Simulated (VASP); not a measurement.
# Ge (Fd-3m) in VASP: single point with LDA

Aim: the single point of Ge with LDA.

All numbers are computed with VASP 6.6.1; they aren't measurements. Logs are shortened: lines on timing, memory, paths and dates and some standing lists are left out, and cuts for length are marked.

## Step 1: The cell of the first run

The structure is cubic, space group Fd-3m (No. 227). Conventional cell: a = 5.680 Å, b = 5.680 Å, c = 5.680 Å, α = 90.00°, β = 90.00°, γ = 90.00°. Within 3.2 Å of Ge (site symmetry -43m) lie 4 Ge at 2.46 Å.

## Step 2: Single point, LDA

Contents of INCAR:

```
  PREC = Accurate
  ENCUT = 500
  EDIFF = 1E-6
  ISMEAR = 0
  SIGMA = 0.1
  LREAL = False
  LASPH = True
  NELM = 120
  ALGO = Normal
  ISIF = 2
  LWAVE = False
  LCHARG = False
  NBANDS = 21
  GGA_COMPAT = False
```

Contents of KPOINTS:

```
regular mesh
0
Gamma
  6 6 6
```

Contents of POSCAR:

```
Ge
1.0
    0.0000000000      2.8400000000      2.8400000000
    2.8400000000      0.0000000000      2.8400000000
    2.8400000000      2.8400000000      0.0000000000
Ge
2
Direct
    0.0000000000      0.0000000000      0.0000000000
    0.2500000000      0.2500000000      0.2500000000
```

Potentials or basis: VASP PAW LDA potentials, release 64 (Ge_d).

Launch:

```console
> cat potpaw_LDA.64/Ge_d/POTCAR > POTCAR
> mpirun -np 1 vasp_std > vasp.out
```

OUTCAR:

```text
PREC = Accurate
   ENCUT = 500
   EDIFF = 1E-6
   ISMEAR = 0
   LREAL = False
   LASPH = True
   NELM = 120
   ISIF = 2

 ion  position               nearest neighbor table
   1  0.000  0.000  0.000-   2 2.46   2 2.46   2 2.46   2 2.46
   2  0.250  0.250  0.250-   1 2.46   1 2.46   1 2.46   1 2.46

  LATTYP: Found a face centered cubic cell.
 ALAT       =     5.6800000000

  Lattice vectors:

 A1 = (   0.0000000000,   2.8400000000,   2.8400000000)
 A2 = (   2.8400000000,   0.0000000000,   2.8400000000)
 A3 = (   2.8400000000,   2.8400000000,   0.0000000000)

Analysis of symmetry for initial positions (statically):
=====================================================================
 Subroutine PRICEL returns:
 Original cell was already a primitive cell.

 Routine SETGRP: Setting up the symmetry group for a
 face centered cubic supercell.

 Subroutine GETGRP returns: Found 48 space group operations
 (whereof 24 operations were pure point group operations)
 out of a pool of 48 trial point group operations.

The static configuration has the point symmetry T_d .
 The point group associated with its full space group is O_h .

Analysis of symmetry for dynamics (positions and initial velocities):
=====================================================================
 Subroutine PRICEL returns:
 Original cell was already a primitive cell.

 Routine SETGRP: Setting up the symmetry group for a
 face centered cubic supercell.

 Subroutine GETGRP returns: Found 48 space group operations
 (whereof 24 operations were pure point group operations)
 out of a pool of 48 trial point group operations.

The dynamic configuration has the point symmetry T_d .
 The point group associated with its full space group is O_h .

 Subroutine INISYM returns: Found 48 space group operations
 (whereof 24 operations are pure point group operations),
 and found     1 'primitive' translations

----------------------------------------------------------------------------------------

                                     Primitive cell

  volume of cell :      45.8126

  direct lattice vectors                    reciprocal lattice vectors
     0.000000000  2.840000000  2.840000000    -0.176056338  0.176056338  0.176056338
     2.840000000  0.000000000  2.840000000     0.176056338 -0.176056338  0.176056338
     2.840000000  2.840000000  0.000000000     0.176056338  0.176056338 -0.176056338

  length of vectors
     4.016366517  4.016366517  4.016366517     0.304938522  0.304938522  0.304938522

  position of ions in fractional coordinates (direct lattice)
     0.000000000  0.000000000  0.000000000
     0.250000000  0.250000000  0.250000000

  ion indices of the primitive-cell ions
   primitive index   ion index
                 1           1
                 2           2

----------------------------------------------------------------------------------------

 KPOINTS: regular mesh

Automatic generation of k-mesh.
 Grid dimensions read from file:
 generate k-points for:    6    6    6

 Generating k-lattice:

  Cartesian coordinates                     Fractional coordinates (reciprocal lattice)
    -0.029342723  0.029342723  0.029342723     0.166666667  0.000000000  0.000000000
     0.029342723 -0.029342723  0.029342723     0.000000000  0.166666667  0.000000000
     0.029342723  0.029342723 -0.029342723     0.000000000  0.000000000  0.166666667

  Length of vectors
     0.050823087  0.050823087  0.050823087

  Shift w.r.t. Gamma in fractional coordinates (k-lattice)
     0.000000000  0.000000000  0.000000000

 Subroutine IBZKPT returns following result:
 ===========================================

 Found     16 irreducible k-points:

 Following reciprocal coordinates:
            Coordinates               Weight
  0.000000  0.000000  0.000000      1.000000
  0.166667  0.000000  0.000000      8.000000
  0.333333  0.000000  0.000000      8.000000
  0.500000  0.000000  0.000000      4.000000
  0.166667  0.166667  0.000000      6.000000
  0.333333  0.166667  0.000000     24.000000
[... 8 lines left out ...]
 -0.333333  0.333333  0.166667     24.000000
 -0.333333  0.500000  0.166667     12.000000
   k-points           NKPTS =     16   k-points in BZ     NKDIM =     16   number of bands    NBANDS=     21
   number of dos      NEDOS =    301   number of ions     NIONS =      2
   total plane-waves  NPLWV =  27000
   dimension x,y,z NGX =    30 NGY =   30 NGZ =   30
   dimension x,y,z NGXF=    60 NGYF=   60 NGZF=   60
   ions per type =               2
   NGX,Y,Z   is equivalent  to a cutoff of  12.42, 12.42, 12.42 a.u.
   NGXF,Y,Z  is equivalent  to a cutoff of  24.84, 24.84, 24.84 a.u.
 SYSTEM =  unknown system
   PREC   = accura    normal or accurate (medium, high low for compatibility)
   ISTART =      0    job   : 0-new  1-cont  2-samecut
   ICHARG =      2    charge: 1-file 2-atom 10-const
   ISPIN  =      1    spin polarized calculation?
   LNONCOLLINEAR =      F non collinear calculations
   LSORBIT =      F    spin-orbit coupling
   LASPH  =      T    aspherical Exc in radial PAW
   ENCUT  =  500.0 eV  36.75 Ry    6.06 a.u.   7.32  7.32  7.32*2*pi/ulx,y,z
   NELM   =    120;   NELMIN=  2; NELMDL= -5     # of ELM steps
   EDIFF  = 0.1E-05   stopping-criterion for ELM
   LREAL  =      F    real-space projection
   EDIFFG = 0.1E-04   stopping-criterion for IOM
   NSW    =      0    number of steps for IOM
   IBRION =     -1    ionic relax: 0-MD 1-quasi-New 2-CG
   NFREE  =      0    steps in history (QN), initial steepest desc. (CG)
   ISIF   =      2    stress and relaxation
   ISYM   =      2    0-nonsym 1-usesym 2-fastsym
   POTIM  = 0.5000    time-step for ionic-motion
   TEBEG  =    0.0;   TEEND  =   0.0 temperature during run
   PSTRESS=    0.0 pullay stress
   NELECT =      28.0000    total number of electrons
   NUPDOWN=      -1.0000    fix difference up-down
   EMIN   =  10.00;   EMAX   =-10.00  energy-range for DOS
   EFERMI =   0.00;   METHOD = LEGACY
   ISMEAR =     0;   SIGMA  =   0.10  broadening in eV -4-tet -1-fermi 0-gaus
   EFERMI_NEDOS =   21; number of points for ismear=-14 and -15
   IALGO  =     38    algorithm
   IMIX   =      4    mixing-type and parameters
     AMIX     =   0.40;   BMIX     =  1.00
     AMIX_MAG =   1.60;   BMIX_MAG =  1.00
  volume/ion in A,a.u.               =      22.91       154.58
  Fermi-wavevector in a.u.,A,eV,Ry     =   1.389310  2.625415 26.261725  1.930182
  Thomas-Fermi vector in A             =   2.513353
   LORBIT       =      0    0 simple, 1 ext, 2 COOP (PROOUT), +10 PAW based schemes
   GGA     = CA    functional components
   LHFCALC =     F    Hartree Fock is set to
   AEXX    =    0.0000 exact exchange contribution
   IVDW    =     0    specifies the selected vdW correction
   LEPSILON=     F    determine dielectric tensor
   LRPA    =     F    only Hartree local field effects (RPA)
 non-spin polarized calculation
 Gauss-broadening in eV      SIGMA  =   0.10
  energy-cutoff  :      500.00
  volume of cell :       45.81
 maximum number of plane-waves:      1211
 NGX is ok and might be reduce to    30

 number of electron      28.0000012 magnetization

 Free energy of the ion-electron system (eV)
  ---------------------------------------------------
  ext. energy  EPLUGINS =         0.00000000
  ---------------------------------------------------
  free energy    TOTEN  =       -10.33766282 eV

  energy without entropy =      -10.33613091  energy(sigma->0) =      -10.33689686

 E-fermi :   4.5935     XC(G=0): -10.2294

 val. band max:        4.3697243454   @ k =   0.0000   0.0000   0.0000
 cond. band min:       4.6186323104   @ k =   0.0000   0.0000   0.0000
 fundamental gap:      0.2489079650
 Fermi energy:         4.5935206223

 k-point     1 :       0.0000    0.0000    0.0000
  band No.  band energies     occupation
      1     -20.3014      2.00000
      2     -20.3014      2.00000
      3     -20.3014      2.00000
      4     -20.2657      2.00000
      5     -20.2657      2.00000
      6     -20.0613      2.00000
[... 13 lines left out ...]
     20      14.1305      0.00000
     21      14.1305      0.00000

 k-point     2 :       0.1667    0.0000    0.0000
  band No.  band energies     occupation
      1     -20.3128      2.00000
      2     -20.3128      2.00000
      3     -20.2971      2.00000
      4     -20.2490      2.00000
      5     -20.2490      2.00000
      6     -20.0782      2.00000
[... 13 lines left out ...]
     20      12.9559      0.00000
     21      12.9559      0.00000

 k-point     3 :       0.3333    0.0000    0.0000
  band No.  band energies     occupation
      1     -20.3228      2.00000
      2     -20.3228      2.00000
      3     -20.2885      2.00000
      4     -20.2304      2.00000
      5     -20.2304      2.00000
      6     -20.0922      2.00000
[... 13 lines left out ...]
     20      13.5526      0.00000
     21      13.5526      0.00000

 k-point     4 :       0.5000    0.0000    0.0000
  band No.  band energies     occupation
      1     -20.3252      2.00000
      2     -20.3252      2.00000
      3     -20.2841      2.00000
      4     -20.2251      2.00000
      5     -20.2251      2.00000
      6     -20.0954      2.00000
[... 13 lines left out ...]
     20      15.3852      0.00000
     21      15.7242      0.00000

 k-point     5 :       0.1667    0.1667    0.0000
  band No.  band energies     occupation
      1     -20.3106      2.00000
      2     -20.3106      2.00000
      3     -20.3098      2.00000
      4     -20.2505      2.00000
      5     -20.2296      2.00000
      6     -20.1107      2.00000
[... 13 lines left out ...]
     20      12.7867      0.00000
     21      14.5997      0.00000

 k-point     6 :       0.3333    0.1667    0.0000
  band No.  band energies     occupation
      1     -20.3302      2.00000
      2     -20.3208      2.00000
      3     -20.2908      2.00000
      4     -20.2307      2.00000
      5     -20.2050      2.00000
      6     -20.1353      2.00000
[... 13 lines left out ...]
     20      14.1556      0.00000
     21      14.8780      0.00000

 k-point     7 :       0.5000    0.1667    0.0000
  band No.  band energies     occupation
      1     -20.3412      2.00000
      2     -20.3285      2.00000
      3     -20.2679      2.00000
      4     -20.2122      2.00000
      5     -20.2042      2.00000
      6     -20.1305      2.00000
[... 13 lines left out ...]
     20      15.4273      0.00000
     21      15.7607      0.00000

 k-point     8 :      -0.3333    0.1667    0.0000
  band No.  band energies     occupation
      1     -20.3379      2.00000
      2     -20.3317      2.00000
      3     -20.2641      2.00000
      4     -20.2236      2.00000
      5     -20.2048      2.00000
      6     -20.1179      2.00000
[... 13 lines left out ...]
     20      13.5710      0.00000
     21      15.4765      0.00000

 k-point     9 :      -0.1667    0.1667    0.0000
  band No.  band energies     occupation
      1     -20.3262      2.00000
      2     -20.3219      2.00000
      3     -20.2854      2.00000
      4     -20.2400      2.00000
      5     -20.2228      2.00000
      6     -20.1051      2.00000
[... 13 lines left out ...]
     20      13.7644      0.00000
     21      13.8638      0.00000

 k-point    10 :       0.3333    0.3333    0.0000
  band No.  band energies     occupation
      1     -20.3270      2.00000
      2     -20.3270      2.00000
      3     -20.2961      2.00000
      4     -20.2096      2.00000
      5     -20.1825      2.00000
      6     -20.1654      2.00000
[... 13 lines left out ...]
     20      16.0121      0.00000
     21      16.1863      0.00000

 k-point    11 :       0.5000    0.3333    0.0000
  band No.  band energies     occupation
      1     -20.3436      2.00000
      2     -20.3330      2.00000
      3     -20.2633      2.00000
      4     -20.2007      2.00000
      5     -20.1843      2.00000
      6     -20.1460      2.00000
[... 13 lines left out ...]
     20      16.2093      0.00000
     21      16.3436      0.00000

 k-point    12 :      -0.3333    0.3333    0.0000
  band No.  band energies     occupation
      1     -20.3516      2.00000
      2     -20.3355      2.00000
      3     -20.2482      2.00000
      4     -20.1804      2.00000
      5     -20.1746      2.00000
      6     -20.1613      2.00000
[... 13 lines left out ...]
     20      13.5183      0.00000
     21      17.9125      0.00000

 k-point    13 :       0.5000    0.5000    0.0000
  band No.  band energies     occupation
      1     -20.3345      2.00000
      2     -20.3345      2.00000
      3     -20.2505      2.00000
      4     -20.2505      2.00000
      5     -20.1549      2.00000
      6     -20.1549      2.00000
[... 13 lines left out ...]
     20      15.9344      0.00000
     21      17.3776      0.00000

 k-point    14 :       0.5000    0.3333    0.1667
  band No.  band energies     occupation
      1     -20.3396      2.00000
      2     -20.3365      2.00000
      3     -20.2632      2.00000
      4     -20.2107      2.00000
      5     -20.1777      2.00000
      6     -20.1616      2.00000
[... 13 lines left out ...]
     20      14.3841      0.00000
     21      16.8107      0.00000

 k-point    15 :      -0.3333    0.3333    0.1667
  band No.  band energies     occupation
      1     -20.3493      2.00000
      2     -20.3393      2.00000
      3     -20.2417      2.00000
      4     -20.1932      2.00000
      5     -20.1715      2.00000
      6     -20.1635      2.00000
[... 13 lines left out ...]
     20      16.2653      0.00000
     21      16.3809      0.00000

 k-point    16 :      -0.3333    0.5000    0.1667
  band No.  band energies     occupation
      1     -20.3449      2.00000
      2     -20.3449      2.00000
      3     -20.2219      2.00000
      4     -20.2219      2.00000
      5     -20.1584      2.00000
      6     -20.1584      2.00000
[... 13 lines left out ...]
     20      15.4705      0.00000
     21      17.4282      0.00000

------------------------ aborting loop because EDIFF is reached ----------------------------------------

  FORCE on cell =-STRESS in cart. coord.  units (eV):
  Direction    XX          YY          ZZ          XY          YZ          ZX
  --------------------------------------------------------------------------------------
  -------------------------------------------------------------------------------------
  Total       -0.5080342     -0.5080342     -0.5080342      0.0000000      0.0000000      0.0000000
  in kB      -17.7671790    -17.7671790    -17.7671790      0.0000000      0.0000000      0.0000000
  external PRESSURE =     -17.7671790 kB  Pullay stress =       0.0000000 kB

 VOLUME and BASIS-vectors are now :
 -----------------------------------------------------------------------------
  energy-cutoff  :      500.00
  volume of cell :       45.81
      direct lattice vectors                 reciprocal lattice vectors
     0.000000000  2.840000000  2.840000000    -0.176056338  0.176056338  0.176056338
     2.840000000  0.000000000  2.840000000     0.176056338 -0.176056338  0.176056338
     2.840000000  2.840000000  0.000000000     0.176056338  0.176056338 -0.176056338

 POSITION                                       TOTAL-FORCE (eV/Angst)
 -----------------------------------------------------------------------------------
      0.00000      0.00000      0.00000        -0.000000     -0.000000     -0.000000
      1.42000      1.42000      1.42000         0.000000      0.000000      0.000000
 -----------------------------------------------------------------------------------
    total drift:                                0.000000      0.000000      0.000000

  FREE ENERGIE OF THE ION-ELECTRON SYSTEM (eV)
  ---------------------------------------------------
  free  energy   TOTEN  =       -10.3376628172 eV

  energy  without entropy=      -10.3361309078  energy(sigma->0) =      -10.33689686
```

It took 13 s on 1 thread of Intel Xeon 8481C, shared host; peak memory 0.14 GiB.

What came out:

```
Free energy            : -10.3377 eV
Pressure               : -1.8 GPa
Band gap on the k mesh : zero (filled and empty bands touch)
```

Levels at points of the mesh, in eV from the Fermi level:
| k point | band 11 | band 12 | band 13 | band 14 | band 15 | band 16 | band 17 | band 18 |
| --- | --- | --- | --- | --- | --- | --- | --- | --- |
| (0.00, 0.00, 0.00) | -12.69 | -0.22 | 0.03 | 0.03 | 0.03 | 2.54 | 2.54 | 2.54 |
| (0.50, 0.00, 0.00) | -10.63 | -7.56 | -1.36 | -1.36 | 0.05 | 3.73 | 3.73 | 6.98 |
| (0.50, 0.50, 0.00) | -8.86 | -8.86 | -3.01 | -3.01 | 0.70 | 0.70 | 9.33 | 9.33 |

Caveat: semilocal functionals underestimate gaps, and a narrow one can read as zero.

The gap in the log of VASP goes by the Fermi energy; the results here count the filled bands.